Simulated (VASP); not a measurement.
Here is a VASP 6.6.1 calculation.

File INCAR:

```
SYSTEM = MgCdSe2
PREC     = Accurate       ! precision mode
ENCUT    = 600            ! plane-wave cutoff, eV
EDIFF    = 1E-6           ! SCF threshold, eV
ISMEAR   = 0              ! smearing method
SIGMA    = 0.01           ! smearing width, eV
LREAL    = .FALSE.        ! projectors in reciprocal space
LASPH    = .TRUE.         ! aspherical terms in the spheres
NELM     = 120            ! most SCF steps
ALGO     = Normal         ! electronic algorithm
ISIF     = 2              ! what is computed and relaxed
LWAVE    = .FALSE.        ! write WAVECAR
LCHARG   = .FALSE.        ! write CHGCAR
GGA      = PE             ! functional
NBANDS   = 21             ! bands
GGA_COMPAT= .FALSE.
```

KPOINTS

```
regular mesh
0
G
  6 6 6
  0 0 0
```

File POSCAR:

```
MgCdSe2
1.0
    1.9756470080      1.1406403319      6.4511070716
   -1.9756470080      1.1406403319      6.4511070716
    0.0000000000     -2.2812806638      6.4511070716
Mg Cd Se
1 1 2
Direct
    1.0000000000      0.0000000000      0.0000000000
    0.5000000000      0.5000000000      0.5000000000
    0.2533357355      0.2533357355      0.2533357355
    0.7466642645      0.7466642645      0.7466642645
```

Potentials or basis: VASP PAW PBE potentials, release 64 (Mg, Cd, Se).

Run with:

```console
$ cat potpaw_PBE.64/Mg/POTCAR potpaw_PBE.64/Cd/POTCAR potpaw_PBE.64/Se/POTCAR > POTCAR
$ mpirun -np 1 vasp_std > vasp.out
```

Q: Estimate the pressure.

A: 1.6 GPa.

Q: Estimate the band gap on the k mesh.

A: 0.60 eV (least direct gap 0.81 eV).

Q: Predict the largest force.

A: 0.089 eV/Å.

Forces on the atoms (eV/Å):
```
Mg   0.000  0.000  0.000
Cd   0.000  0.000  0.000
Se   0.000  0.000  0.089
Se   0.000  0.000 -0.089
```

Caveat: semilocal functionals underestimate gaps, and a narrow one can read as zero. A k mesh can miss the band edges.

Time and hardware: the PBE single point behind this (4 atoms in its input) took 3.8 min (wall time) on one MPI rank of Intel Xeon 8481C. The host was shared with other jobs, which can slow a run.
